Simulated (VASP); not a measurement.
# Ru (P6_3/mmc) in VASP: single point with PBE

Aim: the single point of Ru with PBE.

Program: VASP 6.6.1. These are calculated values, not measurements. Logs are shortened: lines on timing, memory, paths and dates and some standing lists are left out, and cuts for length are marked.

## (1) The cell of the first run

Symmetry: P6_3/mmc, No. 194, hexagonal system. The conventional cell has a = 2.723 Å, b = 2.723 Å, c = 4.287 Å, α = 90.00°, β = 90.00°, γ = 120.00°. Within 3.5 Å of Ru (site symmetry -6m2) lie 12 Ru at 2.66 to 2.72 Å.

## (2) Single point, PBE

The input, INCAR:

```
SYSTEM = Ru
ALGO = Normal
EDIFF = 1E-6
ENCUT = 500
GGA = PE
GGA_COMPAT = .False.
ISIF = 2
ISMEAR = 1
LASPH = .True.
LCHARG = .True.
LELF = .True.
LREAL = .False.
LVHAR = .True.
LWAVE = .False.
NBANDS = 126
NELM = 120
PREC = Accurate
SIGMA = 0.1
```

The input, KPOINTS:

```
k-points
0
Gamma
  7 7 4
  0 0 0
```

The input, POSCAR:

```
Ru
1.0
    5.4453429807      0.0000000581      0.0000000000
   -2.7226715406      4.7158053245      0.0000000000
    0.0000000000      0.0000000000      8.5740128134
Ru
16
Direct
    0.1666666666      0.3333333334      0.1250000000
    0.3333333334      0.1666666666      0.3750000000
    0.1666666666      0.3333333334      0.6250000000
    0.3333333334      0.1666666666      0.8750000000
    0.1666666666      0.8333333333      0.1250000000
    0.3333333334      0.6666666666      0.3750000000
    0.1666666666      0.8333333333      0.6250000000
    0.3333333334      0.6666666666      0.8750000000
    0.6666666666      0.3333333334      0.1250000000
    0.8333333333      0.1666666666      0.3750000000
    0.6666666666      0.3333333334      0.6250000000
    0.8333333333      0.1666666666      0.8750000000
    0.6666666666      0.8333333333      0.1250000000
    0.8333333333      0.6666666666      0.3750000000
    0.6666666666      0.8333333333      0.6250000000
    0.8333333333      0.6666666666      0.8750000000
```

Potentials or basis: VASP PAW PBE potentials, release 64 (Ru_pv).

The run is started by

```sh
$ cat potpaw_PBE.64/Ru_pv/POTCAR > POTCAR
$ mpirun -np 1 vasp_std > vasp.out
```

OUTCAR:

```text
SYSTEM = Ru
   EDIFF = 1E-6
   ENCUT = 500
   GGA = PE
   ISIF = 2
   ISMEAR = 1
   LASPH = .True.
   LREAL = .False.
   NELM = 120
   PREC = Accurate

 ion  position               nearest neighbor table
   1  0.167  0.333  0.125-   6 2.66   8 2.66  10 2.66  12 2.66   2 2.66   4 2.66   5 2.72  13 2.72
                             9 2.72   9 2.72  13 2.72   5 2.72
   2  0.333  0.167  0.375-   9 2.66  11 2.66   5 2.66   7 2.66   1 2.66   3 2.66  10 2.72  14 2.72
                             6 2.72   6 2.72  14 2.72  10 2.72
   3  0.167  0.333  0.625-   6 2.66   8 2.66  10 2.66  12 2.66   2 2.66   4 2.66   7 2.72  15 2.72
                            11 2.72  11 2.72  15 2.72   7 2.72
   4  0.333  0.167  0.875-   9 2.66  11 2.66   5 2.66   7 2.66   1 2.66   3 2.66  12 2.72  16 2.72
                             8 2.72   8 2.72  16 2.72  12 2.72
   5  0.167  0.833  0.125-   2 2.66   4 2.66  14 2.66  16 2.66   6 2.66   8 2.66   1 2.72   9 2.72
                            13 2.72  13 2.72   9 2.72   1 2.72
   6  0.333  0.667  0.375-   1 2.66   3 2.66  13 2.66  15 2.66   5 2.66   7 2.66  14 2.72  10 2.72
                             2 2.72   2 2.72  10 2.72  14 2.72
   7  0.167  0.833  0.625-   2 2.66   4 2.66  14 2.66  16 2.66   6 2.66   8 2.66   3 2.72  11 2.72
                            15 2.72  15 2.72  11 2.72   3 2.72
   8  0.333  0.667  0.875-   1 2.66   3 2.66  13 2.66  15 2.66   5 2.66   7 2.66  16 2.72  12 2.72
                             4 2.72   4 2.72  12 2.72  16 2.72
   9  0.667  0.333  0.125-  14 2.66  16 2.66   2 2.66   4 2.66  10 2.66  12 2.66  13 2.72   5 2.72
                             1 2.72   1 2.72   5 2.72  13 2.72
  10  0.833  0.167  0.375-  13 2.66  15 2.66   1 2.66   3 2.66   9 2.66  11 2.66   2 2.72   6 2.72
                            14 2.72  14 2.72   6 2.72   2 2.72
  11  0.667  0.333  0.625-  14 2.66  16 2.66   2 2.66   4 2.66  10 2.66  12 2.66  15 2.72   7 2.72
                             3 2.72   3 2.72   7 2.72  15 2.72
[... 15 lines left out ...]
  Lattice vectors:

 A1 = (   5.4453429807,   0.0000000581,   0.0000000000)
 A2 = (  -2.7226715406,   4.7158053245,   0.0000000000)
 A3 = (   0.0000000000,   0.0000000000,   8.5740128134)

Analysis of symmetry for initial positions (statically):
=====================================================================
 Subroutine PRICEL returns following result:

  LATTYP: Found a hexagonal cell.
 ALAT       =     2.7226714909
 C/A-ratio  =     1.5745588188

  Lattice vectors:

 A1 = (   2.7226714909,   0.0000000291,   0.0000000000)
 A2 = (  -1.3613357703,   2.3579026622,   0.0000000000)
 A3 = (   0.0000000000,   0.0000000000,   4.2870064067)

   8 primitive cells build up your supercell.

 Routine SETGRP: Setting up the symmetry group for a
 hexagonal supercell.

 Subroutine GETGRP returns: Found 24 space group operations
 (whereof 12 operations were pure point group operations)
 out of a pool of 24 trial point group operations.

The static configuration has the point symmetry D_3d.
 The point group associated with its full space group is D_6h.

Analysis of symmetry for dynamics (positions and initial velocities):
=====================================================================
 Subroutine PRICEL returns following result:

  LATTYP: Found a hexagonal cell.
 ALAT       =     2.7226714909
 C/A-ratio  =     1.5745588188

  Lattice vectors:

 A1 = (   2.7226714909,   0.0000000291,   0.0000000000)
 A2 = (  -1.3613357703,   2.3579026622,   0.0000000000)
 A3 = (   0.0000000000,   0.0000000000,   4.2870064067)

   8 primitive cells build up your supercell.

 Routine SETGRP: Setting up the symmetry group for a
 hexagonal supercell.

 Subroutine GETGRP returns: Found 24 space group operations
 (whereof 12 operations were pure point group operations)
 out of a pool of 24 trial point group operations.

The dynamic configuration has the point symmetry D_3d.
 The point group associated with its full space group is D_6h.

 Subroutine INISYM returns: Found 24 space group operations
 (whereof 12 operations are pure point group operations),
 and found     8 'primitive' translations

----------------------------------------------------------------------------------------

                                     Primitive cell

  volume of cell :      27.5217

  direct lattice vectors                    reciprocal lattice vectors
     2.722671491  0.000000029  0.000000000     0.367286321  0.212052861  0.000000000
    -1.361335770  2.357902662  0.000000000    -0.000000005  0.424105715  0.000000000
     0.000000000  0.000000000  4.287006407     0.000000000  0.000000000  0.233263006

  length of vectors
     2.722671491  2.722671490  4.287006407     0.424105715  0.424105715  0.233263006

  position of ions in fractional coordinates (direct lattice)
     0.333333333  0.666666667  0.250000000
     0.666666667  0.333333333  0.750000000

  ion indices of the primitive-cell ions
   primitive index   ion index
                 1           1
                 2           2

----------------------------------------------------------------------------------------

 KPOINTS: k-points

Automatic generation of k-mesh.
 Grid dimensions read from file:
 generate k-points for:    7    7    4

 Generating k-lattice:

  Cartesian coordinates                     Fractional coordinates (reciprocal lattice)
     0.026234737  0.015146633  0.000000000     0.142857143  0.000000000  0.000000000
    -0.000000000  0.030293265  0.000000000     0.000000000  0.142857143  0.000000000
     0.000000000  0.000000000  0.029157876     0.000000000  0.000000000  0.250000000

  Length of vectors
     0.030293265  0.030293265  0.029157876

  Shift w.r.t. Gamma in fractional coordinates (k-lattice)
     0.000000000  0.000000000  0.000000000

 Subroutine IBZKPT returns following result:
 ===========================================

 Found     24 irreducible k-points:

 Following reciprocal coordinates:
            Coordinates               Weight
  0.000000  0.000000  0.000000      1.000000
  0.142857  0.000000  0.000000      6.000000
  0.285714  0.000000  0.000000      6.000000
  0.428571  0.000000  0.000000      6.000000
  0.142857  0.142857  0.000000      6.000000
  0.285714  0.142857  0.000000     12.000000
[... 16 lines left out ...]
  0.428571  0.142857  0.500000      6.000000
  0.285714  0.285714  0.500000      6.000000
   k-points           NKPTS =     24   k-points in BZ     NKDIM =     24   number of bands    NBANDS=    126
   number of dos      NEDOS =    301   number of ions     NIONS =     16
   total plane-waves  NPLWV = 102400
   dimension x,y,z NGX =    40 NGY =   40 NGZ =   64
   dimension x,y,z NGXF=    80 NGYF=   80 NGZF=  128
   ions per type =              16
   NGX,Y,Z   is equivalent  to a cutoff of  12.21, 12.21, 12.41 a.u.
   NGXF,Y,Z  is equivalent  to a cutoff of  24.42, 24.42, 24.82 a.u.
 SYSTEM =  Ru
   PREC   = accura    normal or accurate (medium, high low for compatibility)
   ISTART =      0    job   : 0-new  1-cont  2-samecut
   ICHARG =      2    charge: 1-file 2-atom 10-const
   ISPIN  =      1    spin polarized calculation?
   LNONCOLLINEAR =      F non collinear calculations
   LSORBIT =      F    spin-orbit coupling
   LASPH  =      T    aspherical Exc in radial PAW
   ENCUT  =  500.0 eV  36.75 Ry    6.06 a.u.   9.93  9.93 15.63*2*pi/ulx,y,z
   NELM   =    120;   NELMIN=  2; NELMDL= -5     # of ELM steps
   EDIFF  = 0.1E-05   stopping-criterion for ELM
   LREAL  =      F    real-space projection
   EDIFFG = 0.1E-04   stopping-criterion for IOM
   NSW    =      0    number of steps for IOM
   IBRION =     -1    ionic relax: 0-MD 1-quasi-New 2-CG
   NFREE  =      0    steps in history (QN), initial steepest desc. (CG)
   ISIF   =      2    stress and relaxation
   ISYM   =      2    0-nonsym 1-usesym 2-fastsym
   POTIM  = 0.5000    time-step for ionic-motion
   TEBEG  =    0.0;   TEEND  =   0.0 temperature during run
   PSTRESS=    0.0 pullay stress
   NELECT =     224.0000    total number of electrons
   NUPDOWN=      -1.0000    fix difference up-down
   EMIN   =  10.00;   EMAX   =-10.00  energy-range for DOS
   EFERMI =   0.00;   METHOD = LEGACY
   ISMEAR =     1;   SIGMA  =   0.10  broadening in eV -4-tet -1-fermi 0-gaus
   EFERMI_NEDOS =   21; number of points for ismear=-14 and -15
   IALGO  =     38    algorithm
   IMIX   =      4    mixing-type and parameters
     AMIX     =   0.40;   BMIX     =  1.00
     AMIX_MAG =   1.60;   BMIX_MAG =  1.00
  volume/ion in A,a.u.               =      13.76        92.86
  Fermi-wavevector in a.u.,A,eV,Ry     =   1.646528  3.111487 36.886130  2.711054
  Thomas-Fermi vector in A             =   2.736141
   LORBIT       =      0    0 simple, 1 ext, 2 COOP (PROOUT), +10 PAW based schemes
   GGA     = PE    functional components
   LHFCALC =     F    Hartree Fock is set to
   AEXX    =    0.0000 exact exchange contribution
   IVDW    =     0    specifies the selected vdW correction
   LEPSILON=     F    determine dielectric tensor
   LRPA    =     F    only Hartree local field effects (RPA)
 non-spin polarized calculation
 Methfessel and Paxton  Order N= 1 SIGMA  =   0.10
  energy-cutoff  :      500.00
  volume of cell :      220.17
 maximum number of plane-waves:      5620
 NGX is ok and might be reduce to    40

 number of electron     224.0000092 magnetization

 Free energy of the ion-electron system (eV)
  ---------------------------------------------------
  ext. energy  EPLUGINS =         0.00000000
  ---------------------------------------------------
  free energy    TOTEN  =      -147.70317836 eV

  energy without entropy =     -147.69202318  energy(sigma->0) =     -147.69945997

 E-fermi :  12.5810     XC(G=0): -14.0363

 val. band max:       12.5723202815   @ k =   0.0000   0.0000   0.2500
 cond. band min:      12.5829631853   @ k =   0.2857   0.1429   0.2500
 fundamental gap:      0.0106429039
 Fermi energy:        12.5809576879

 k-point     1 :       0.0000    0.0000    0.0000
  band No.  band energies     occupation
      1     -31.0146      2.00000
      2     -30.9037      2.00000
      3     -30.9037      2.00000
      4     -30.9037      2.00000
      5     -30.9037      2.00000
      6     -30.9037      2.00000
[... 3037 lines left out ...]
    123      13.2904     -0.00000
    124      13.2904     -0.00000
 [bands above 124 left out]

------------------------ aborting loop because EDIFF is reached ----------------------------------------

  FORCE on cell =-STRESS in cart. coord.  units (eV):
  Direction    XX          YY          ZZ          XY          YZ          ZX
  --------------------------------------------------------------------------------------
  -------------------------------------------------------------------------------------
  Total       -0.0230265     -0.0230265      0.5038661     -0.0000000     -0.0000000     -0.0000000
  in kB       -0.1675614     -0.1675614      3.6665744     -0.0000000     -0.0000000     -0.0000000
  external PRESSURE =       1.1104839 kB  Pullay stress =       0.0000000 kB

 VOLUME and BASIS-vectors are now :
 -----------------------------------------------------------------------------
  energy-cutoff  :      500.00
  volume of cell :      220.17
      direct lattice vectors                 reciprocal lattice vectors
     5.445342981  0.000000058  0.000000000     0.183643160  0.106026431  0.000000000
    -2.722671541  4.715805324  0.000000000    -0.000000002  0.212052857  0.000000000
     0.000000000  0.000000000  8.574012813     0.000000000  0.000000000  0.116631503

 POSITION                                       TOTAL-FORCE (eV/Angst)
 -----------------------------------------------------------------------------------
     -0.00000      1.57194      1.07175        -0.000000      0.000000      0.000000
      1.36134      0.78597      3.21525         0.000000     -0.000000     -0.000000
     -0.00000      1.57194      5.35876        -0.000000      0.000000      0.000000
      1.36134      0.78597      7.50226         0.000000     -0.000000     -0.000000
     -1.36134      3.92984      1.07175        -0.000000     -0.000000      0.000000
     -0.00000      3.14387      3.21525         0.000000     -0.000000      0.000000
[... 8 lines left out ...]
      1.36134      3.92984      5.35876        -0.000000      0.000000     -0.000000
      2.72267      3.14387      7.50226         0.000000     -0.000000     -0.000000
 -----------------------------------------------------------------------------------
    total drift:                                0.000001      0.000002      0.000000

  FREE ENERGIE OF THE ION-ELECTRON SYSTEM (eV)
  ---------------------------------------------------
  free  energy   TOTEN  =      -147.7031783623 eV

  energy  without entropy=     -147.6920231809  energy(sigma->0) =     -147.69945997
```

It took 23 min on 1 thread of Intel Xeon 8259CL, shared host; peak memory 0.57 GiB.

Results:

```yaml
Free_energy: -147.7032 eV
Pressure: 0.1 GPa
Band_gap_on_the_k_mesh: zero (bands 112 and 113 overlap by 1.26 eV)
```
